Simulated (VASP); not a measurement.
# CaO (Fm-3m) in VASP: further runs

Runs on CaO. Level: PBE+D3(BJ). Tasks: single point, relaxation of cell and atoms.

Everything below comes from runs of VASP 6.6.1. Logs are shortened: lines on timing, memory, paths and dates and some standing lists are left out, and cuts for length are marked.

### Step 1. The cell of the first run

The structure is cubic, space group Fm-3m (No. 225). Conventional cell: a = 4.474 Å, b = 4.474 Å, c = 4.474 Å, α = 90.00°, β = 90.00°, γ = 90.00°. Ca (site symmetry m-3m) has 6 O at 2.24 Å within 3.0 Å. Within 3.0 Å of O (site symmetry m-3m) lie 6 Ca at 2.24 Å.

### Step 2. Single point, PBE+D3(BJ)

INCAR

```
PREC = Accurate
ENCUT = 600
EDIFF = 1E-6
ISMEAR = 0
SIGMA = 0.02
LREAL = F
LASPH = T
NELM = 120
ALGO = Normal
ISIF = 2
LWAVE = F
LCHARG = T
GGA = PE
IVDW = 12
LELF = T
LVHAR = T
NBANDS = 15
GGA_COMPAT = F
```

KPOINTS

```
Automatic mesh
0
Gamma
  10 10 10
```

POSCAR

```
CaO
1.0
    0.0000000000      2.2368531225      2.2368531225
    2.2368531225      0.0000000000      2.2368531225
    2.2368531225      2.2368531225      0.0000000000
Ca O
1 1
Direct
    0.0000000000      0.0000000000      0.0000000000
    0.5000000000      0.5000000000      0.5000000000
```

Potentials or basis: VASP PAW PBE potentials, release 64 (Ca_sv, O).

On the command line:

```sh
$ cat potpaw_PBE.64/Ca_sv/POTCAR potpaw_PBE.64/O/POTCAR > POTCAR
$ mpirun -np 1 vasp_std > vasp.out
```

OUTCAR:

```text
PREC = Accurate
   ENCUT = 600
   EDIFF = 1E-6
   ISMEAR = 0
   LREAL = F
   LASPH = T
   NELM = 120
   ISIF = 2
   GGA = PE
   IVDW = 12
 IVDW          = 12

 ion  position               nearest neighbor table
   1  0.000  0.000  0.000-   2 2.24   2 2.24   2 2.24   2 2.24   2 2.24   2 2.24
   2  0.500  0.500  0.500-   1 2.24   1 2.24   1 2.24   1 2.24   1 2.24   1 2.24

  LATTYP: Found a face centered cubic cell.
 ALAT       =     4.4737062450

  Lattice vectors:

 A1 = (   0.0000000000,   2.2368531225,   2.2368531225)
 A2 = (   2.2368531225,   0.0000000000,   2.2368531225)
 A3 = (   2.2368531225,   2.2368531225,   0.0000000000)

Analysis of symmetry for initial positions (statically):
=====================================================================
 Subroutine PRICEL returns:
 Original cell was already a primitive cell.

 Routine SETGRP: Setting up the symmetry group for a
 face centered cubic supercell.

 Subroutine GETGRP returns: Found 48 space group operations
 (whereof 48 operations were pure point group operations)
 out of a pool of 48 trial point group operations.

The static configuration has the point symmetry O_h .

Analysis of symmetry for dynamics (positions and initial velocities):
=====================================================================
 Subroutine PRICEL returns:
 Original cell was already a primitive cell.

 Routine SETGRP: Setting up the symmetry group for a
 face centered cubic supercell.

 Subroutine GETGRP returns: Found 48 space group operations
 (whereof 48 operations were pure point group operations)
 out of a pool of 48 trial point group operations.

The dynamic configuration has the point symmetry O_h .

 Subroutine INISYM returns: Found 48 space group operations
 (whereof 48 operations are pure point group operations),
 and found     1 'primitive' translations

----------------------------------------------------------------------------------------

                                     Primitive cell

  volume of cell :      22.3842

  direct lattice vectors                    reciprocal lattice vectors
     0.000000000  2.236853122  2.236853122    -0.223528311  0.223528311  0.223528311
     2.236853122  0.000000000  2.236853122     0.223528311 -0.223528311  0.223528311
     2.236853122  2.236853122  0.000000000     0.223528311  0.223528311 -0.223528311

  length of vectors
     3.163388023  3.163388023  3.163388023     0.387162391  0.387162391  0.387162391

  position of ions in fractional coordinates (direct lattice)
     0.000000000  0.000000000  0.000000000
     0.500000000  0.500000000  0.500000000

  ion indices of the primitive-cell ions
   primitive index   ion index
                 1           1
                 2           2

----------------------------------------------------------------------------------------

 KPOINTS: Automatic mesh

Automatic generation of k-mesh.
 Grid dimensions read from file:
 generate k-points for:   10   10   10

 Generating k-lattice:

  Cartesian coordinates                     Fractional coordinates (reciprocal lattice)
    -0.022352831  0.022352831  0.022352831     0.100000000  0.000000000  0.000000000
     0.022352831 -0.022352831  0.022352831     0.000000000  0.100000000  0.000000000
     0.022352831  0.022352831 -0.022352831     0.000000000  0.000000000  0.100000000

  Length of vectors
     0.038716239  0.038716239  0.038716239

  Shift w.r.t. Gamma in fractional coordinates (k-lattice)
     0.000000000  0.000000000  0.000000000

 Subroutine IBZKPT returns following result:
 ===========================================

 Found     47 irreducible k-points:

 Following reciprocal coordinates:
            Coordinates               Weight
  0.000000  0.000000  0.000000      1.000000
  0.100000  0.000000  0.000000      8.000000
  0.200000  0.000000  0.000000      8.000000
  0.300000  0.000000  0.000000      8.000000
  0.400000  0.000000  0.000000      8.000000
  0.500000  0.000000  0.000000      4.000000
[... 16 lines left out ...]
  0.300000  0.300000  0.000000      6.000000
  0.400000  0.300000  0.000000     24.000000
 [... further k-points ...]
   k-points           NKPTS =     47   k-points in BZ     NKDIM =     47   number of bands    NBANDS=     15
   number of dos      NEDOS =    301   number of ions     NIONS =      2
   total plane-waves  NPLWV =  21952
   dimension x,y,z NGX =    28 NGY =   28 NGZ =   28
   dimension x,y,z NGXF=    56 NGYF=   56 NGZF=   56
   ions per type =               1   1
   NGX,Y,Z   is equivalent  to a cutoff of  14.71, 14.71, 14.71 a.u.
   NGXF,Y,Z  is equivalent  to a cutoff of  29.43, 29.43, 29.43 a.u.
 SYSTEM =  unknown system
   PREC   = accura    normal or accurate (medium, high low for compatibility)
   ISTART =      0    job   : 0-new  1-cont  2-samecut
   ICHARG =      2    charge: 1-file 2-atom 10-const
   ISPIN  =      1    spin polarized calculation?
   LNONCOLLINEAR =      F non collinear calculations
   LSORBIT =      F    spin-orbit coupling
   LASPH  =      T    aspherical Exc in radial PAW
   ENCUT  =  600.0 eV  44.10 Ry    6.64 a.u.   6.32  6.32  6.32*2*pi/ulx,y,z
   NELM   =    120;   NELMIN=  2; NELMDL= -5     # of ELM steps
   EDIFF  = 0.1E-05   stopping-criterion for ELM
   LREAL  =      F    real-space projection
   EDIFFG = 0.1E-04   stopping-criterion for IOM
   NSW    =      0    number of steps for IOM
   IBRION =     -1    ionic relax: 0-MD 1-quasi-New 2-CG
   NFREE  =      0    steps in history (QN), initial steepest desc. (CG)
   ISIF   =      2    stress and relaxation
   ISYM   =      2    0-nonsym 1-usesym 2-fastsym
   POTIM  = 0.5000    time-step for ionic-motion
   TEBEG  =    0.0;   TEEND  =   0.0 temperature during run
   PSTRESS=    0.0 pullay stress
   NELECT =      16.0000    total number of electrons
   NUPDOWN=      -1.0000    fix difference up-down
   EMIN   =  10.00;   EMAX   =-10.00  energy-range for DOS
   EFERMI =   0.00;   METHOD = LEGACY
   ISMEAR =     0;   SIGMA  =   0.02  broadening in eV -4-tet -1-fermi 0-gaus
   EFERMI_NEDOS =   21; number of points for ismear=-14 and -15
   IALGO  =     38    algorithm
   IMIX   =      4    mixing-type and parameters
     AMIX     =   0.40;   BMIX     =  1.00
     AMIX_MAG =   1.60;   BMIX_MAG =  1.00
  volume/ion in A,a.u.               =      11.19        75.53
  Fermi-wavevector in a.u.,A,eV,Ry     =   1.463752  2.766089 29.151414  2.142569
  Thomas-Fermi vector in A             =   2.579809
   LORBIT       =      0    0 simple, 1 ext, 2 COOP (PROOUT), +10 PAW based schemes
   GGA     = PE    functional components
   LHFCALC =     F    Hartree Fock is set to
   AEXX    =    0.0000 exact exchange contribution
   IVDW    =    12    specifies the selected vdW correction
   LEPSILON=     F    determine dielectric tensor
   LRPA    =     F    only Hartree local field effects (RPA)
 non-spin polarized calculation
 Gauss-broadening in eV      SIGMA  =   0.02
  energy-cutoff  :      600.00
  volume of cell :       22.38
 maximum number of plane-waves:       763
 NGX is ok and might be reduce to    28

 number of electron      16.0000000 magnetization

 Free energy of the ion-electron system (eV)
  ---------------------------------------------------
  ext. energy  EPLUGINS =         0.00000000
  ---------------------------------------------------
  free energy    TOTEN  =       -12.17668743 eV

  energy without entropy =      -12.17668743  energy(sigma->0) =      -12.17668743

 E-fermi :   3.8183     XC(G=0): -11.5738

 val. band max:        3.7355866127   @ k =   0.0000   0.0000   0.0000
 cond. band min:       7.1783438549   @ k =   0.5000   0.5000   0.0000
 fundamental gap:      3.4427572422
 Fermi energy:         3.8182725460

 k-point     1 :       0.0000    0.0000    0.0000
  band No.  band energies     occupation
      1     -33.1463      2.00000
      2     -13.6600      2.00000
      3     -13.6600      2.00000
      4     -13.6600      2.00000
      5     -12.2174      2.00000
      6       3.7356      2.00000
      7       3.7356      2.00000
      8       3.7356      2.00000
      9      10.4110      0.00000
     10      10.4110      0.00000
     11      10.4110      0.00000
     12      10.4316      0.00000
     13      12.3308      0.00000
     14      12.3308      0.00000
     15      20.1479      0.00000

 k-point     2 :       0.1000    0.0000    0.0000
  band No.  band energies     occupation
      1     -33.1217      2.00000
      2     -14.1103      2.00000
      3     -13.6685      2.00000
      4     -13.6685      2.00000
      5     -11.7748      2.00000
      6       3.3292      2.00000
      7       3.5276      2.00000
      8       3.5276      2.00000
      9      10.3798      0.00000
     10      10.6343      0.00000
     11      10.6343      0.00000
     12      10.9238      0.00000
     13      12.6771      0.00000
     14      12.6771      0.00000
     15      20.7166      0.00000

 k-point     3 :       0.2000    0.0000    0.0000
  band No.  band energies     occupation
      1     -33.0568      2.00000
      2     -14.8482      2.00000
      3     -13.6906      2.00000
      4     -13.6906      2.00000
      5     -11.0559      2.00000
      6       2.4198      2.00000
      7       3.0406      2.00000
      8       3.0406      2.00000
      9      10.4473      0.00000
     10      11.2528      0.00000
     11      11.2528      0.00000
     12      12.0689      0.00000
     13      13.5596      0.00000
     14      13.5596      0.00000
     15      21.7826      0.00000
[... 343 lines left out ...]
 k-point    23 :       0.3000    0.3000    0.0000
  band No.  band energies     occupation
      1     -32.9234      2.00000
      2     -15.0280      2.00000
      3     -13.9615      2.00000
      4     -13.9615      2.00000
      5     -11.1852      2.00000
      6       1.7290      2.00000
      7       3.4121      2.00000
      8       3.4121      2.00000
      9       8.0355      0.00000
     10      12.6248      0.00000
     11      13.2770      0.00000
     12      13.5266      0.00000
     13      13.5266      0.00000
     14      16.2459      0.00000
     15      24.2595      0.00000

 k-point    24 :       0.4000    0.3000    0.0000
  band No.  band energies     occupation
      1     -32.8722      2.00000
      2     -15.1197      2.00000
      3     -14.0687      2.00000
      4     -14.0055      2.00000
      5     -11.2750      2.00000
      6       1.9330      2.00000
      7       3.1565      2.00000
      8       3.2687      2.00000
      9       8.0265      0.00000
     10      13.1632      0.00000
     11      13.7435      0.00000
     12      13.9764      0.00000
     13      14.0673      0.00000
     14      16.7083      0.00000
     15      22.4873      0.00000

 [... further k-points ...]

------------------------ aborting loop because EDIFF is reached ----------------------------------------

 Edisp (eV)   -0.68071

 E8    (eV) :    -0.3062

  FORCE on cell =-STRESS in cart. coord.  units (eV):
  Direction    XX          YY          ZZ          XY          YZ          ZX
  --------------------------------------------------------------------------------------
  -------------------------------------------------------------------------------------
  Total       5.07956     5.07956     5.07956    -0.00000    -0.00000     0.00000
  in kB     363.57508   363.57508   363.57508    -0.00000    -0.00000     0.00000
  external pressure =      363.58 kB  Pullay stress =        0.00 kB

 VOLUME and BASIS-vectors are now :
 -----------------------------------------------------------------------------
  energy-cutoff  :      600.00
  volume of cell :       22.38
      direct lattice vectors                 reciprocal lattice vectors
     0.000000000  2.236853122  2.236853122    -0.223528311  0.223528311  0.223528311
     2.236853122  0.000000000  2.236853122     0.223528311 -0.223528311  0.223528311
     2.236853122  2.236853122  0.000000000     0.223528311  0.223528311 -0.223528311

 POSITION                                       TOTAL-FORCE (eV/Angst)
 -----------------------------------------------------------------------------------
      0.00000      0.00000      0.00000        -0.000000     -0.000000      0.000000
      2.23685      2.23685      2.23685         0.000000      0.000000     -0.000000
 -----------------------------------------------------------------------------------
    total drift:                                0.000000      0.000000      0.000000

  FREE ENERGIE OF THE ION-ELECTRON SYSTEM (eV)
  ---------------------------------------------------
  free  energy   TOTEN  =       -12.8573945146 eV

  energy  without entropy=      -12.8573945146  energy(sigma->0) =      -12.85739451
```

Run time: 26 s. Hardware: 1 thread of Intel Xeon 8259CL, shared host; peak memory 0.18 GiB.

Results:

```
Free energy                : -12.8574 eV
Pressure                   : 36.4 GPa
Band gap on the k mesh     : 3.44 eV (least direct gap 3.72 eV)
Dispersion energy per atom : -0.340 eV
```

Caveat: the cell stands under pressure.

### Step 3. Relaxation of cell and atoms, PBE+D3(BJ), target pressure 35 GPa, at which the enthalpy is minimised

This run uses another cell than the first one, of 13.94 Å³/atom.

INCAR

```
SYSTEM = CaO
PREC = Accurate
ENCUT = 600
EDIFF = 1E-7
ISMEAR = 0
SIGMA = 0.02
LREAL = .False.
LASPH = .True.
NELM = 120
ALGO = Normal
ISIF = 3
LWAVE = .False.
LCHARG = .False.
GGA = PE
IVDW = 12
IBRION = 2
NSW = 100
EDIFFG = -0.002
PSTRESS = 350.0
GGA_COMPAT = .False.
NELMIN = 4
```

KPOINTS

```
Automatic mesh
0
Gamma
  8 8 8
  0 0 0
```

POSCAR

```
CaO
1.0
    0.0000000000      2.4065000000      2.4065000000
    2.4065000000      0.0000000000      2.4065000000
    2.4065000000      2.4065000000      0.0000000000
Ca O
1 1
Direct
    0.0000000000      0.0000000000      0.0000000000
    0.5000000000      0.5000000000      0.5000000000
```

Potentials or basis: VASP PAW PBE potentials, release 64 (Ca_sv, O).

On the command line:

```sh
$ cat potpaw_PBE.64/Ca_sv/POTCAR potpaw_PBE.64/O/POTCAR > POTCAR
$ mpirun -np 1 vasp_std > vasp.out
```

Wall time 89 s (1 thread of Intel Xeon 8259CL, shared host); peak memory 0.19 GiB.

Results (log left out):

```yaml
Free_energy: -12.8947 eV
Relaxed_volume: 11.25 Å³/atom
Relaxed_cell: a = 3.169 Å, b = 3.169 Å, c = 3.169 Å, α = 60.00°, β = 60.00°, γ = 60.00°
Space_group_after_relaxing_to_0.1_Å: Fm-3m (No. 225)
Energy_change_on_relaxing_the_run_minimises_the_enthalpy: +226.2 meV/atom
Ionic_steps: 7
Pressure_after_relaxing: 35.0 GPa
Band_gap_on_the_k_mesh: 3.45 eV (least direct gap 3.73 eV)
Dispersion_energy_per_atom: -0.339 eV
```

The path:
```csv
step,energy change (eV),largest force (eV/Å),pressure (GPa),volume (Å³)
1,0.0000,0.0000,-1.52,27.87
2,3.3790,0.0000,158.45,16.92
3,0.3791,0.0000,31.17,22.86
4,0.4323,0.0000,33.98,22.59
5,0.4535,0.0000,35.07,22.50
6,0.4502,0.0000,34.92,22.51
7,0.4524,0.0000,35.02,22.50
```

Final structure:
```cif
data_structure
_symmetry_space_group_name_H-M 'P 1'
_symmetry_Int_Tables_number 1
_cell_length_a 3.1688
_cell_length_b 3.1688
_cell_length_c 3.1688
_cell_angle_alpha 60.000
_cell_angle_beta 60.000
_cell_angle_gamma 60.000
_cell_volume 22.50
loop_
_atom_site_label
_atom_site_type_symbol
_atom_site_fract_x
_atom_site_fract_y
_atom_site_fract_z
_atom_site_occupancy
Ca1 Ca 0.00000 0.00000 0.00000 1
O1 O 0.50000 0.50000 0.50000 1
```

Levels at points of the mesh, in eV from the valence-band top:
```
           k point  band 4  band 5  band 6  band 7  band 8  band 9  band 10  band 11  band 12
(0.00, 0.00, 0.00)  -17.42  -15.94    0.00    0.00    0.00    6.64     6.67     6.67     6.67
(0.50, 0.00, 0.00)  -17.50  -13.62   -3.17   -1.70   -1.70    8.05     9.51     9.51    10.23
(0.50, 0.50, 0.00)  -17.87  -15.79   -1.07   -0.28   -0.28    3.45     9.73    10.10    10.99
```

Caveat: the cell is relaxed towards a set pressure, so the run minimises the enthalpy, not the energy; the volume moved by over 15 % at a fixed basis, so the end points are rough. A k mesh can miss the band edges.

### Step 4. Relaxation of cell and atoms, PBE+D3(BJ), target pressure 35 GPa, at which the enthalpy is minimised

INCAR

```
  PREC = Accurate
  ENCUT = 600
  EDIFF = 1E-7
  ISMEAR = 0
  SIGMA = 0.02
  LREAL = F
  LASPH = T
  NELM = 120
  ALGO = Normal
  ISIF = 3
  LWAVE = F
  LCHARG = F
  GGA = PE
  IVDW = 12
  IBRION = 2
  NSW = 100
  EDIFFG = -0.002
  PSTRESS = 350.0
  GGA_COMPAT = F
  NELMIN = 4
```

KPOINTS

```
regular mesh
0
Gamma
  10 10 10
```

POSCAR

```
CaO
1.0
    0.0000000000      2.2368531225      2.2368531225
    2.2368531225      0.0000000000      2.2368531225
    2.2368531225      2.2368531225      0.0000000000
Ca O
1 1
Direct
    0.0000000000      0.0000000000      0.0000000000
    0.5000000000      0.5000000000      0.5000000000
```

On the command line:

```sh
$ cat potpaw_PBE.64/Ca_sv/POTCAR potpaw_PBE.64/O/POTCAR > POTCAR
$ mpirun -np 1 vasp_std > vasp.out
```

Run time: 65 s. Hardware: 1 thread of Intel Xeon 8259CL, shared host; peak memory 0.18 GiB.

The run converged. Its results:

| Item | Value |
| --- | --- |
| Free energy | -12.8841 eV |
| Relaxed volume | 11.25 Å³/atom |
| Relaxed cell | a = 3.169 Å, b = 3.169 Å, c = 3.169 Å, α = 60.00°, β = 60.00°, γ = 60.00° |
| Space group after relaxing (to 0.1 Å) | Fm-3m (No. 225) |
| Energy change on relaxing (the run minimises the enthalpy) | -13.3 meV/atom |
| Ionic steps | 3 |
| Pressure after relaxing | 35.0 GPa |
| Band gap on the k mesh | 3.45 eV (least direct gap 3.73 eV) |
| Dispersion energy per atom | -0.338 eV |

Step by step:
| step | energy change (eV) | largest force (eV/Å) | pressure (GPa) | volume (Å³) |
| --- | --- | --- | --- | --- |
| 1 | 0.0000 | 0.0000 | 36.36 | 22.38 |
| 2 | -0.0666 | 0.0000 | 32.94 | 22.69 |
| 3 | -0.0267 | 0.0000 | 35.01 | 22.50 |

Final structure:
```
Ca O
1.0
     0.00000    2.24083    2.24083
     2.24083    0.00000    2.24083
     2.24083    2.24083    0.00000
Ca O
1 1
Direct
  0.00000 0.00000 0.00000
  0.50000 0.50000 0.50000
```

Levels at points of the mesh, in eV from the valence-band top:
| k point | band 5 | band 6 | band 7 | band 8 | band 9 | band 10 | band 11 | band 12 |
| --- | --- | --- | --- | --- | --- | --- | --- | --- |
| (0.00, 0.00, 0.00) | -15.94 | 0.00 | 0.00 | 0.00 | 6.64 | 6.67 | 6.67 | 6.67 |
| (0.50, 0.00, 0.00) | -13.62 | -3.17 | -1.70 | -1.70 | 8.05 | 9.51 | 9.51 | 10.23 |
| (0.50, 0.50, 0.00) | -15.79 | -1.07 | -0.28 | -0.28 | 3.45 | 9.72 | 10.09 | 10.99 |

Caveat: the cell is relaxed towards a set pressure, so the run minimises the enthalpy, not the energy. Zero-point motion and thermal expansion aren't in these numbers.

### Step 5. Overview

```csv
task,cell,k mesh,gap on the mesh (eV),pressure (GPa)
single point,"a = 3.163 Å, angles 60.0°, 2 atoms",10 × 10 × 10,3.44,36.4
relaxation of cell and atoms,"relaxed to 35 GPa from a = 3.403 Å, angles 60.0°, 2 atoms",8 × 8 × 8,3.45,35.0
relaxation of cell and atoms,"relaxed to 35 GPa from a = 3.163 Å, angles 60.0°, 2 atoms",10 × 10 × 10,3.45,35.0
```

Alike in all rows: level PBE+D3(BJ); potentials or basis VASP PAW PBE potentials, release 64 (Ca_sv, O); no spin polarisation; cutoff (eV) 600; smearing gaussian 0.02 eV.

Caveats: the cell is relaxed towards a set pressure, so the run minimises the enthalpy, not the energy (at least some runs); the cell stands under pressure (at least some runs); the volume moved by over 15 % at a fixed basis, so the end points are rough (at least some runs).

Total energies depend on the potentials used, so only differences within one code and one set of settings carry meaning.
